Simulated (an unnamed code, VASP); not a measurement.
# AlN in VASP and in the unnamed code

Contents of INCAR:

```
SYSTEM = AlN
ALGO = Normal
AMIX = 0.1
AMIX_MAG = 0.4
BMIX = 1E-4
BMIX_MAG = 1E-4
DIPOL = 0.5 0.5 0.500
EDIFF = 1E-6
ENCUT = 640
GGA = PS
GGA_COMPAT = .False.
IDIPOL = 3
ISIF = 2
ISMEAR = 0
LASPH = .True.
LCHARG = .False.
LDIPOL = .True.
LREAL = .False.
LWAVE = .False.
NBANDS = 36
NELM = 300
NELMDL = -8
PREC = Accurate
SIGMA = 0.05
```

The input KPOINTS:

```
k-points
0
Gamma
  1 1 1
  0 0 0
```

POSCAR

```
AlN
1.0
    3.1136926466      0.0000000000      0.0000000000
   -1.5568463233      2.6965369316      0.0000000000
    0.0000000000      0.0000000000     28.0466650089
N Al
6 6
Direct
    0.3333333333      0.6666666667      0.2674114729
    0.6666666667      0.3333333333      0.3562529901
    0.3333333333      0.6666666667      0.4450945074
    0.6666666667      0.3333333333      0.5339360246
    0.3333333333      0.6666666667      0.6227775418
    0.6666666667      0.3333333333      0.7116190591
    0.6666666667      0.3333333333      0.2883809409
    0.3333333333      0.6666666667      0.3772224582
    0.6666666667      0.3333333333      0.4660639754
    0.3333333333      0.6666666667      0.5549054926
    0.6666666667      0.3333333333      0.6437470099
    0.3333333333      0.6666666667      0.7325885271
```

Input for the unnamed code:

```yaml
crystal:
  lattice:
    - [3.1136926466, 0.0, 0.0]
    - [-1.5568463233, 2.6965369316, 0.0]
    - [0.0, 0.0, 28.0466650089]
  atoms:
    - { symbol: "N", position: [0.3333333333, 0.6666666667, 0.2674114729] }
    - { symbol: Al, position: [0.6666666667, 0.3333333333, 0.2883809409] }
    - { symbol: "N", position: [0.6666666667, 0.3333333333, 0.3562529901] }
    - { symbol: Al, position: [0.3333333333, 0.6666666667, 0.3772224582] }
    - { symbol: "N", position: [0.3333333333, 0.6666666667, 0.4450945074] }
    - { symbol: Al, position: [0.6666666667, 0.3333333333, 0.4660639754] }
    - { symbol: "N", position: [0.6666666667, 0.3333333333, 0.5339360246] }
    - { symbol: Al, position: [0.3333333333, 0.6666666667, 0.5549054926] }
    - { symbol: "N", position: [0.3333333333, 0.6666666667, 0.6227775418] }
    - { symbol: Al, position: [0.6666666667, 0.3333333333, 0.6437470099] }
    - { symbol: "N", position: [0.6666666667, 0.3333333333, 0.7116190591] }
    - { symbol: Al, position: [0.3333333333, 0.6666666667, 0.7325885271] }
basis:
  ecutwfc: 420
kpoints:
  mp_grid: { grid: [1, 1, 1] }
hamiltonian:
  xc: pbesol
scf:
  occupations: { method: gaussian, width: 0.05 }
output:
  forces: true
  stress: true
  eigenvalues: true
efield:
  axis: 3
  dipole_correction: true
  ramp_width: 0.04
```

Alike in both runs: task single point; functional PBEsol; k mesh 1 × 1 × 1; occupations gaussian, width 0.05 eV; no spin polarisation.

|  | VASP | unnamed code |
| --- | --- | --- |
| version | VASP 6.6.1 | unnamed code |
| potentials or method | VASP PAW PBE potentials, release 64 (N, Al) | scalar-relativistic, plane waves, PAW |
| plane-wave cutoff (eV) | 640 | 420 |
| valence electrons in the cell | 48 | 48 |

|  | VASP | unnamed code | unnamed code less VASP |
| --- | --- | --- | --- |
| gap on the k mesh at the Fermi level (eV) | 0.06 | 0.06 | 0.000 |
| least direct gap on the mesh (eV) | 0.06 | 0.06 | 0.000 |
| rms of the force components (eV/Å) | 1.567 | 1.559 | -0.0072 |

VASP's potentials were made for PBE, not for PBEsol. The functional is the same, so the differences come from potentials, cutoffs and numerics. The unnamed code's warnings: vacuum below fermi.

How long it took:

- unnamed code: 2.6 s of wall time on 1 thread of an Intel Xeon 6975P-C (Granite Rapids), started by `dft run input.yaml --threads 1 --pin off --max-ram 2560MiB --backend cpu --events-out ev --progress --plain --runs-dir out`.

Each run was timed once on a shared host, so it is rough. A run may also have computed things that aren't shown. The unnamed code was a development build. These times show the scale of the cost.
